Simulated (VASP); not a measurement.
Wanted: the native input for a VASP 6.6.1 run.

| Property | Result |
| --- | --- |
| Task | single point |
| Functional | LDA |
| Potentials or basis | VASP PAW LDA potentials, release 64 (Cd) |
| Cutoff | 500 eV |
| k mesh | 10 × 10 × 6 |
| Occupations | fermi-dirac, width 0.0272 eV |
| Spin | no spin polarisation |
| Dipole correction | no |
| Further INCAR settings | ALGO = Normal; EDIFF = 1e-06; NBANDS = 19 |

The structure of Cd lies in POSCAR:

```
Cd
1.0
    2.9788700000      0.0000000000      0.0000000000
   -1.4894350000      2.5797770946      0.0000000000
    0.0000000000      0.0000000000      5.6176500000
Cd
2
Direct
    0.3333333333      0.6666666667      0.2500000000
    0.6666666667      0.3333333333      0.7500000000
```

These files were run (other wordings do the same):

INCAR

```
SYSTEM = Cd
ALGO = Normal
EDIFF = 1E-6
ENCUT = 500
GGA_COMPAT = .False.
ISIF = 2
ISMEAR = -1
LASPH = .True.
LCHARG = .False.
LREAL = .False.
LWAVE = .False.
NBANDS = 19
NELM = 120
PREC = Accurate
SIGMA = 0.0272
```

KPOINTS

```
k-points
0
Gamma
  10 10 6
  0 0 0
```

Potentials or basis: VASP PAW LDA potentials, release 64 (Cd).

Command:

```bash
$ cat potpaw_LDA.64/Cd/POTCAR > POTCAR
$ mpirun -np 1 vasp_std > vasp.out
```

It gave:

- Pressure: -4.0 GPa
- Band gap on the k mesh: zero (bands 12 and 13 overlap by 3.99 eV)

Caveat: the cell stands under tension.

Run time: 46 s on 1 thread of Intel(R) Xeon(R) Processor (Emerald Rapids) (shared host), peak memory 0.16 GiB.
